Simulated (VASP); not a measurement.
# TePdSe in VASP: settings compared

The runs below take TePdSe through single point, with PBEsol, r2SCAN.

All numbers are computed with VASP 6.6.1; they aren't measurements. Logs are shortened: lines on timing, memory, paths and dates and some standing lists are left out, and cuts for length are marked.

**1. The cell of the first run**

The cell holds a slab with vacuum, 3 atoms: a = 3.843 Å, b = 3.843 Å, c = 30.368 Å, α = 90.00°, β = 90.00°, γ = 120.00°.

**2. Single point, PBEsol**

INCAR reads:

```
  PREC = Accurate
  ENCUT = 520
  EDIFF = 1E-6
  ISMEAR = -1
  SIGMA = 0.5
  LREAL = F
  LASPH = T
  NELM = 100
  ALGO = Normal
  ISIF = 2
  LWAVE = F
  LCHARG = F
  LDIPOL = T
  IDIPOL = 3
  DIPOL = 0.5 0.5 0.296
  GGA = PS
  NBANDS = 18
```

KPOINTS reads:

```
regular mesh
0
Gamma
  6 6 1
```

POSCAR reads:

```
TePdSe
1.0
    3.8429870196      0.0000000000      0.0000000000
   -1.9214935098      3.3281243854      0.0000000000
    0.0000000000      0.0000000000     30.3684122128
Pd Se Te
1 1 1
Direct
    0.0000000000      0.0000000000      0.2978295464
    0.3333333333      0.6666666667      0.3402734781
    0.6666666667      0.3333333333      0.2509786902
```

Potentials or basis: VASP PAW PBE potentials, release 64 (Pd, Se, Te).

Command:

```console
> cat potpaw_PBE.64/Pd/POTCAR potpaw_PBE.64/Se/POTCAR potpaw_PBE.64/Te/POTCAR > POTCAR
> mpirun -np 1 vasp_std > vasp.out
```

OUTCAR:

```text
PREC = Accurate
   ENCUT = 520
   EDIFF = 1E-6
   ISMEAR = -1
   LREAL = F
   LASPH = T
   NELM = 100
   ISIF = 2
   GGA = PS

 ion  position               nearest neighbor table
   1  0.000  0.000  0.298-   2 2.57   2 2.57   2 2.57   3 2.64   3 2.64   3 2.64
   2  0.333  0.667  0.340-   1 2.57   1 2.57   1 2.57
   3  0.667  0.333  0.251-   1 2.64   1 2.64   1 2.64

  LATTYP: Found a hexagonal cell.
 ALAT       =     3.8429870196
 C/A-ratio  =     7.9022937257

  Lattice vectors:

 A1 = (   3.8429870196,   0.0000000000,   0.0000000000)
 A2 = (  -1.9214935098,   3.3281243854,   0.0000000000)
 A3 = (   0.0000000000,   0.0000000000,  30.3684122128)

Analysis of symmetry for initial positions (statically):
=====================================================================
 Subroutine PRICEL returns:
 Original cell was already a primitive cell.

 Routine SETGRP: Setting up the symmetry group for a
 hexagonal supercell.

 Subroutine GETGRP returns: Found  6 space group operations
 (whereof  6 operations were pure point group operations)
 out of a pool of 24 trial point group operations.

The static configuration has the point symmetry C_3v.

Analysis of symmetry for dynamics (positions and initial velocities):
=====================================================================
 Subroutine PRICEL returns:
 Original cell was already a primitive cell.

 Routine SETGRP: Setting up the symmetry group for a
 hexagonal supercell.

 Subroutine GETGRP returns: Found  6 space group operations
 (whereof  6 operations were pure point group operations)
 out of a pool of 24 trial point group operations.

The dynamic configuration has the point symmetry C_3v.

 Subroutine INISYM returns: Found  6 space group operations
 (whereof  6 operations are pure point group operations),
 and found     1 'primitive' translations

----------------------------------------------------------------------------------------

                                     Primitive cell

  volume of cell :     388.4101

  direct lattice vectors                    reciprocal lattice vectors
     3.842987020  0.000000000  0.000000000     0.260214254  0.150234770  0.000000000
    -1.921493510  3.328124385  0.000000000     0.000000000  0.300469539  0.000000000
     0.000000000  0.000000000 30.368412213     0.000000000  0.000000000  0.032928952

  length of vectors
     3.842987020  3.842987020 30.368412213     0.300469539  0.300469539  0.032928952

  position of ions in fractional coordinates (direct lattice)
     0.000000000  0.000000000  0.297829546
     0.333333333  0.666666667  0.340273478
     0.666666667  0.333333333  0.250978690

  ion indices of the primitive-cell ions
   primitive index   ion index
                 1           1
                 2           2
                 3           3

----------------------------------------------------------------------------------------

 KPOINTS: regular mesh

Automatic generation of k-mesh.
 Grid dimensions read from file:
 generate k-points for:    6    6    1

 Generating k-lattice:

  Cartesian coordinates                     Fractional coordinates (reciprocal lattice)
     0.043369042  0.025039128  0.000000000     0.166666667  0.000000000  0.000000000
     0.000000000  0.050078257  0.000000000     0.000000000  0.166666667  0.000000000
     0.000000000  0.000000000  0.032928952     0.000000000  0.000000000  1.000000000

  Length of vectors
     0.050078257  0.050078257  0.032928952

  Shift w.r.t. Gamma in fractional coordinates (k-lattice)
     0.000000000  0.000000000  0.000000000

 Subroutine IBZKPT returns following result:
 ===========================================

 Found      7 irreducible k-points:

 Following reciprocal coordinates:
            Coordinates               Weight
  0.000000  0.000000  0.000000      1.000000
  0.166667  0.000000  0.000000      6.000000
  0.333333  0.000000  0.000000      6.000000
  0.500000 -0.000000  0.000000      3.000000
  0.166667  0.166667  0.000000      6.000000
  0.333333  0.166667  0.000000     12.000000
  0.333333  0.333333  0.000000      2.000000
   k-points           NKPTS =      7   k-points in BZ     NKDIM =      7   number of bands    NBANDS=     18
   number of dos      NEDOS =    301   number of ions     NIONS =      3
   total plane-waves  NPLWV = 216000
   dimension x,y,z NGX =    30 NGY =   30 NGZ =  240
   dimension x,y,z NGXF=    60 NGYF=   60 NGZF=  480
   ions per type =               1   1   1
   NGX,Y,Z   is equivalent  to a cutoff of  12.98, 12.98, 13.14 a.u.
   NGXF,Y,Z  is equivalent  to a cutoff of  25.96, 25.96, 26.28 a.u.
 SYSTEM =  unknown system
   PREC   = accura    normal or accurate (medium, high low for compatibility)
   ISTART =      0    job   : 0-new  1-cont  2-samecut
   ICHARG =      2    charge: 1-file 2-atom 10-const
   ISPIN  =      1    spin polarized calculation?
   LNONCOLLINEAR =      F non collinear calculations
   LSORBIT =      F    spin-orbit coupling
   LASPH  =      T    aspherical Exc in radial PAW
   ENCUT  =  520.0 eV  38.22 Ry    6.18 a.u.   7.15  7.15 56.47*2*pi/ulx,y,z
   NELM   =    100;   NELMIN=  2; NELMDL= -5     # of ELM steps
   EDIFF  = 0.1E-05   stopping-criterion for ELM
   LREAL  =      F    real-space projection
   EDIFFG = 0.1E-04   stopping-criterion for IOM
   NSW    =      0    number of steps for IOM
   IBRION =     -1    ionic relax: 0-MD 1-quasi-New 2-CG
   NFREE  =      0    steps in history (QN), initial steepest desc. (CG)
   ISIF   =      2    stress and relaxation
   ISYM   =      2    0-nonsym 1-usesym 2-fastsym
   POTIM  = 0.5000    time-step for ionic-motion
   TEBEG  =    0.0;   TEEND  =   0.0 temperature during run
   PSTRESS=    0.0 pullay stress
   NELECT =      22.0000    total number of electrons
   NUPDOWN=      -1.0000    fix difference up-down
   EMIN   =  10.00;   EMAX   =-10.00  energy-range for DOS
   EFERMI =   0.00;   METHOD = LEGACY
   ISMEAR =    -1;   SIGMA  =   0.50  broadening in eV -4-tet -1-fermi 0-gaus
   EFERMI_NEDOS =   21; number of points for ismear=-14 and -15
   IALGO  =     38    algorithm
   IMIX   =      4    mixing-type and parameters
     AMIX     =   0.40;   BMIX     =  1.00
     AMIX_MAG =   1.60;   BMIX_MAG =  1.00
  volume/ion in A,a.u.               =     129.47       873.71
  Fermi-wavevector in a.u.,A,eV,Ry     =   0.628713  1.188095  5.378106  0.395280
  Thomas-Fermi vector in A             =   1.690752
   LORBIT       =      0    0 simple, 1 ext, 2 COOP (PROOUT), +10 PAW based schemes
   GGA     = PS    functional components
   LHFCALC =     F    Hartree Fock is set to
   AEXX    =    0.0000 exact exchange contribution
   IVDW    =     0    specifies the selected vdW correction
   LEPSILON=     F    determine dielectric tensor
   LRPA    =     F    only Hartree local field effects (RPA)
 non-spin polarized calculation
  energy-cutoff  :      520.00
  volume of cell :      388.41
 maximum number of plane-waves:     10515
 NGX is ok and might be reduce to    30
   NGX = 15   NGY = 15   NGZ =113

 number of electron      21.9999999 magnetization

 dipolmoment           0.000000      0.000000      0.043155 electrons x Angstroem

 Free energy of the ion-electron system (eV)
  ---------------------------------------------------
  ext. energy  EPLUGINS =         0.00000000
  ---------------------------------------------------
  free energy    TOTEN  =       -14.57170629 eV

  energy without entropy =      -13.05252953  energy(sigma->0) =      -13.81211791

 E-fermi :  -2.9511     XC(G=0):  -2.3193

 val. band max:       -3.0900241300   @ k =   0.0000   0.0000   0.0000
 cond. band min:      -2.5964999256   @ k =   0.3333   0.3333   0.0000
 fundamental gap:      0.4935242044
 Fermi energy:        -2.9510910083

 k-point     1 :       0.0000    0.0000    0.0000
  band No.  band energies     occupation
      1     -16.5505      2.00000
      2     -14.6601      2.00000
      3      -8.0806      1.99993
      4      -8.0054      1.99992
      5      -8.0054      1.99992
      6      -6.3582      1.99781
[... 10 lines left out ...]
     17       2.0047      0.00010
     18       2.4925      0.00004

 k-point     2 :       0.1667    0.0000    0.0000
  band No.  band energies     occupation
      1     -16.3346      2.00000
      2     -14.5792      2.00000
      3      -8.1056      1.99993
      4      -7.8786      1.99990
      5      -7.8006      1.99988
      6      -6.6291      1.99872
[... 10 lines left out ...]
     17       2.5878      0.00003
     18       2.8131      0.00002

 k-point     3 :       0.3333    0.0000    0.0000
  band No.  band energies     occupation
      1     -15.8722      2.00000
      2     -14.3496      2.00000
      3      -8.2511      1.99995
      4      -7.6873      1.99985
      5      -7.6008      1.99982
      6      -7.0615      1.99946
[... 10 lines left out ...]
     17       3.3514      0.00001
     18       3.5415      0.00000

 k-point     4 :       0.5000   -0.0000    0.0000
  band No.  band energies     occupation
      1     -15.6365      2.00000
      2     -14.1586      2.00000
      3      -8.8296      1.99998
      4      -7.6580      1.99984
      5      -7.2126      1.99960
      6      -6.9617      1.99934
[... 10 lines left out ...]
     17       3.9401      0.00000
     18       4.6287      0.00000

 k-point     5 :       0.1667    0.1667    0.0000
  band No.  band energies     occupation
      1     -15.9936      2.00000
      2     -14.4183      2.00000
      3      -8.0703      1.99993
      4      -7.8138      1.99988
      5      -7.4557      1.99976
      6      -6.8858      1.99924
[... 10 lines left out ...]
     17       3.1593      0.00001
     18       3.4860      0.00001

 k-point     6 :       0.3333    0.1667    0.0000
  band No.  band energies     occupation
      1     -15.6516      2.00000
      2     -14.1497      2.00000
      3      -8.4277      1.99996
      4      -7.8452      1.99989
      5      -7.2571      1.99964
      6      -6.8726      1.99922
[... 10 lines left out ...]
     17       4.1130      0.00000
     18       4.4310      0.00000

 k-point     7 :       0.3333    0.3333    0.0000
  band No.  band energies     occupation
      1     -15.5585      2.00000
      2     -14.0058      2.00000
      3      -8.1038      1.99993
      4      -7.8236      1.99988
      5      -7.8167      1.99988
      6      -6.7688      1.99903
[... 10 lines left out ...]
     17       5.0286      0.00000
     18       5.3334      0.00000

------------------------ aborting loop because EDIFF is reached ----------------------------------------

 vacuum level on the upper side and lower side of the slab       (xc-potential included)         0.293        -0.308

  FORCE on cell =-STRESS in cart. coord.  units (eV):
  Direction    XX          YY          ZZ          XY          YZ          ZX
  --------------------------------------------------------------------------------------
  -------------------------------------------------------------------------------------
  Total       -0.0345890     -0.0345890      0.1929124     -0.0000000      0.0000000     -0.0000000
  in kB       -0.1426784     -0.1426784      0.7957566     -0.0000000      0.0000000     -0.0000000
  external PRESSURE =       0.1701333 kB  Pullay stress =       0.0000000 kB

 VOLUME and BASIS-vectors are now :
 -----------------------------------------------------------------------------
  energy-cutoff  :      520.00
  volume of cell :      388.41
      direct lattice vectors                 reciprocal lattice vectors
     3.842987020  0.000000000  0.000000000     0.260214254  0.150234770  0.000000000
    -1.921493510  3.328124385  0.000000000     0.000000000  0.300469539  0.000000000
     0.000000000  0.000000000 30.368412213     0.000000000  0.000000000  0.032928952

 POSITION                                       TOTAL-FORCE (eV/Angst)
 -----------------------------------------------------------------------------------
      0.00000      0.00000      9.04461         0.000000      0.000000      0.425507
     -0.00000      2.21875     10.33357        -0.000000      0.000000     -0.147959
      1.92149      1.10937      7.62182         0.000000     -0.000000     -0.277548
 -----------------------------------------------------------------------------------
    total drift:                               -0.000000      0.000000     -0.000443

  FREE ENERGIE OF THE ION-ELECTRON SYSTEM (eV)
  ---------------------------------------------------
  free  energy   TOTEN  =       -14.5717062850 eV

  energy  without entropy=      -13.0525295344  energy(sigma->0) =      -13.81211791

 vacuum level on the upper side and lower side of the slab         2.340         1.730
```

It took 2.5 min on 1 thread of AMD EPYC 7R43 (Zen 3), shared host; peak memory 0.47 GiB.

Results:

* Free energy: -14.5717 eV
* Largest force: 0.426 eV/Å
* Band gap on the k mesh: 0.49 eV, indirect (least direct gap 1.05 eV)

Forces on the atoms (eV/Å):
```
Pd   0.000  0.000  0.426
Se   0.000  0.000 -0.148
Te   0.000  0.000 -0.278
```

Caveat: the PAW data sets were made with another functional, which shifts forces and pressure a little; spin-orbit coupling is left out, which moves the levels of the heavy elements.

**3. Single point, r2SCAN**

POSCAR is that of step 2.

INCAR.step1 reads:

```
SYSTEM = TePdSe
ALGO = Normal
DIPOL = 0.5 0.5 0.296
EDIFF = 1E-4
ENCUT = 520
GGA = PE
IDIPOL = 3
ISMEAR = 0
LASPH = .TRUE.
LCHARG = .FALSE.
LDIPOL = .TRUE.
LREAL = .FALSE.
LWAVE = .TRUE.
NBANDS = 18
NELM = 60
PREC = Accurate
SIGMA = 0.01
```

INCAR.step2 reads:

```
SYSTEM = TePdSe
ALGO = Normal
DIPOL = 0.5 0.5 0.296
EDIFF = 1E-7
ENCUT = 520
IDIPOL = 3
ISIF = 2
ISMEAR = 0
ISTART = 1
LASPH = .TRUE.
LCHARG = .FALSE.
LDIPOL = .TRUE.
LMIXTAU = .TRUE.
LREAL = .FALSE.
LWAVE = .FALSE.
METAGGA = R2SCAN
NBANDS = 18
NELM = 60
PREC = Accurate
SIGMA = 0.01
```

KPOINTS reads:

```
k-points
0
G
  6 6 1
  0 0 0
```

Potentials or basis: VASP PAW PBE potentials, release 64 (Pd, Se, Te).

Command:

```console
> cat potpaw_PBE.64/Pd/POTCAR potpaw_PBE.64/Se/POTCAR potpaw_PBE.64/Te/POTCAR > POTCAR
> cp INCAR.step1 INCAR
> mpirun -np 1 vasp_std > vasp.out
> cp INCAR.step2 INCAR
> mpirun -np 1 vasp_std > vasp.out
```

OUTCAR:

```text
SYSTEM = TePdSe
   EDIFF = 1E-7
   ENCUT = 520
   ISIF = 2
   ISMEAR = 0
   ISTART = 1
   LASPH = .TRUE.
   LREAL = .FALSE.
   METAGGA = R2SCAN
   NELM = 60
   PREC = Accurate

 ion  position               nearest neighbor table
   1  0.000  0.000  0.298-   2 2.57   2 2.57   2 2.57   3 2.64   3 2.64   3 2.64
   2  0.333  0.667  0.340-   1 2.57   1 2.57   1 2.57
   3  0.667  0.333  0.251-   1 2.64   1 2.64   1 2.64

  LATTYP: Found a hexagonal cell.
 ALAT       =     3.8429870196
 C/A-ratio  =     7.9022937257

[... 326 lines left out ...]
  Direction    XX          YY          ZZ          XY          YZ          ZX
  --------------------------------------------------------------------------------------
  -------------------------------------------------------------------------------------
  Total        0.0294520      0.0294520     -0.0429875      0.0000000      0.0000000      0.0000000
  in kB        0.1214885      0.1214885     -0.1773218      0.0000000      0.0000000      0.0000000
  external PRESSURE =       0.0218850 kB  Pullay stress =       0.0000000 kB

 VOLUME and BASIS-vectors are now :
 -----------------------------------------------------------------------------
  energy-cutoff  :      520.00
  volume of cell :      388.41
      direct lattice vectors                 reciprocal lattice vectors
     3.842987020  0.000000000  0.000000000     0.260214254  0.150234770  0.000000000
    -1.921493510  3.328124385  0.000000000     0.000000000  0.300469539  0.000000000
     0.000000000  0.000000000 30.368412213     0.000000000  0.000000000  0.032928952

 POSITION                                       TOTAL-FORCE (eV/Angst)
 -----------------------------------------------------------------------------------
      0.00000      0.00000      9.04461        -0.000000     -0.000000     -0.014992
     -0.00000      2.21875     10.33357         0.000000      0.000000     -0.003434
      1.92149      1.10937      7.62182         0.000000      0.000000      0.018426
 -----------------------------------------------------------------------------------
    total drift:                                0.000001     -0.000000     -0.001307

  FREE ENERGIE OF THE ION-ELECTRON SYSTEM (eV)
  ---------------------------------------------------
  free  energy   TOTEN  =       -63.4032372751 eV

  energy  without entropy=      -63.4032372751  energy(sigma->0) =      -63.40323728

 vacuum level on the upper side and lower side of the slab         2.481         1.600
```

Run time: 12 min. Hardware: 1 thread of AMD EPYC 7R43 (Zen 3), shared host; peak memory 0.55 GiB.

Results:

```
Free energy            : -63.4032 eV
Largest force          : 0.018 eV/Å
Band gap on the k mesh : 0.56 eV, indirect (least direct gap 1.19 eV)
```

Forces on the atoms (eV/Å):
```
Pd   0.000  0.000 -0.015
Se   0.000  0.000 -0.003
Te   0.000  0.000  0.018
```

Caveat: the PAW data sets were made with another functional, which shifts forces and pressure a little; spin-orbit coupling is left out, which moves the levels of the heavy elements.
